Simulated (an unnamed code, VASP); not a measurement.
**HfC: VASP beside the unnamed code**

File INCAR:

```
SYSTEM = HfC
  PREC = Accurate
  ENCUT = 640
  EDIFF = 1E-6
  ISMEAR = 0
  SIGMA = 0.1
  LREAL = .FALSE.
  LASPH = .TRUE.
  NELM = 300
  ALGO = Normal
  ISIF = 2
  LWAVE = .FALSE.
  LCHARG = .FALSE.
  LDIPOL = .TRUE.
  IDIPOL = 3
  DIPOL = 0.5 0.5 0.500
  GGA = PS
  NBANDS = 46
  GGA_COMPAT = .FALSE.
  NELMDL = -8
  AMIX = 0.1
  BMIX = 1E-4
  AMIX_MAG = 0.4
  BMIX_MAG = 1E-4
  KPAR = 4
```

Contents of KPOINTS:

```
regular mesh
0
G
  12 12 1
  0 0 0
```

File POSCAR:

```
HfC
1.0
    3.2578677663      0.0000000000      0.0000000000
   -1.6289338832      2.8213962478      0.0000000000
    0.0000000000      0.0000000000     26.9701705153
Hf C
5 5
Direct
    0.3333333333      0.6666666667      0.2780850049
    0.0000000000      0.0000000000      0.3767138916
    0.6666666667      0.3333333333      0.4753427783
    0.3333333333      0.6666666667      0.5739716650
    0.0000000000      0.0000000000      0.6726005517
    0.6666666667      0.3333333333      0.3273994483
    0.3333333333      0.6666666667      0.4260283350
    0.0000000000      0.0000000000      0.5246572217
    0.6666666667      0.3333333333      0.6232861084
    0.3333333333      0.6666666667      0.7219149951
```

Input for the unnamed code:

```yaml
crystal:
  lattice:
    - [3.2578677663, 0.0, 0.0]
    - [-1.6289338832, 2.8213962478, 0.0]
    - [0.0, 0.0, 26.9701705153]
  atoms:
    - { symbol: Hf, position: [0.3333333333, 0.6666666667, 0.2780850049] }
    - { symbol: C, position: [0.6666666667, 0.3333333333, 0.3273994483] }
    - { symbol: Hf, position: [0.0, 0.0, 0.3767138916] }
    - { symbol: C, position: [0.3333333333, 0.6666666667, 0.426028335] }
    - { symbol: Hf, position: [0.6666666667, 0.3333333333, 0.4753427783] }
    - { symbol: C, position: [0.0, 0.0, 0.5246572217] }
    - { symbol: Hf, position: [0.3333333333, 0.6666666667, 0.573971665] }
    - { symbol: C, position: [0.6666666667, 0.3333333333, 0.6232861084] }
    - { symbol: Hf, position: [0.0, 0.0, 0.6726005517] }
    - { symbol: C, position: [0.3333333333, 0.6666666667, 0.7219149951] }
basis:
  ecutwfc: 420
kpoints:
  mp_grid: { grid: [12, 12, 1] }
hamiltonian:
  xc: pbesol
scf:
  occupations: { method: gaussian, width: 0.1 }
output:
  forces: true
  stress: true
  eigenvalues: true
efield:
  axis: 3
  dipole_correction: true
```

Alike in both runs: task single point; functional PBEsol; k mesh 12 × 12 × 1; occupations gaussian, width 0.1 eV; no spin polarisation.

|  | VASP | unnamed code |
| --- | --- | --- |
| version | VASP 6.6.1 | unnamed code |
| potentials or method | VASP PAW PBE potentials, release 64 (Hf_pv, C) | scalar-relativistic, plane waves, PAW |
| plane-wave cutoff (eV) | 640 | 420 |
| valence electrons in the cell | 70 | 150 |

```csv
,VASP,unnamed code,unnamed code less VASP
gap on the k mesh at the Fermi level (eV),none,none,-
rms of the force components (eV/Å),0.539,0.539,-0.0002
```

VASP's potentials were made for PBE, not for PBEsol. A gap of «none» marks a metal or a gap that the smearing closes. VASP's potentials hold 70 valence electrons a cell and the unnamed code's 150, so a difference there can come from the potentials and not from the codes. The unnamed code's warnings: vacuum density over bound.

Neither program's run includes spin-orbit coupling.
